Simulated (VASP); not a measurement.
Here is a VASP 6.6.1 calculation.

Contents of POSCAR:

```
Ti
1.0
   -1.6188216056      1.6188216056      1.6188216056
    1.6188216056     -1.6188216056      1.6188216056
    1.6188216056      1.6188216056     -1.6188216056
Ti
1
Direct
    0.0000000000      0.0000000000      0.0000000000
```

The input INCAR.step1:

```
SYSTEM = Ti
  ALGO = Normal
  EDIFF = 1E-5
  ENCUT = 520
  GGA = PE
  ISIF = 2
  ISMEAR = -1
  LASPH = .True.
  LREAL = .False.
  LWAVE = .True.
  NBANDS = 12
  NELM = 100
  PREC = Accurate
  SIGMA = 0.05
```

Contents of INCAR.step2:

```
SYSTEM = Ti
  AEXX = 0.1
  ALGO = Normal
  EDIFF = 1E-6
  ENCUT = 520
  ISIF = 2
  ISMEAR = -1
  ISTART = 1
  LASPH = .True.
  LCHARG = .True.
  LELF = .True.
  LHFCALC = .True.
  LMIXTAU = .True.
  LREAL = .False.
  LVHAR = .True.
  LWAVE = .False.
  METAGGA = R2SCAN
  NBANDS = 12
  NELM = 100
  PREC = Accurate
  PRECFOCK = Normal
  SIGMA = 0.05
```

The input KPOINTS:

```
k-points
0
Gamma
  6 6 6
  0 0 0
```

Potentials or basis: VASP PAW PBE potentials, release 64 (Ti_sv).

Command:

```bash
$ cat potpaw_PBE.64/Ti_sv/POTCAR > POTCAR
$ cp INCAR.step1 INCAR
$ mpirun -np 1 vasp_std > vasp.out
$ cp INCAR.step2 INCAR
$ mpirun -np 1 vasp_std > vasp.out
```

Task: Estimate the band gap on the k mesh.

Result: Zero (bands 6 and 7 overlap by 2.46 eV).

Task: Estimate the pressure.

Result: 3.3 GPa.

Caveat: the k points lie up to 0.46 Å⁻¹ apart, too coarse for converged energies and pressures of a metal; the PAW data sets were made with another functional, which shifts forces and pressure a little.

The r2SCANh single point behind this needed 11 min (wall time) on one MPI rank of Intel Xeon Platinum 8259CL (Skylake/Cascade Lake). The host was shared with other jobs, which can slow a run.
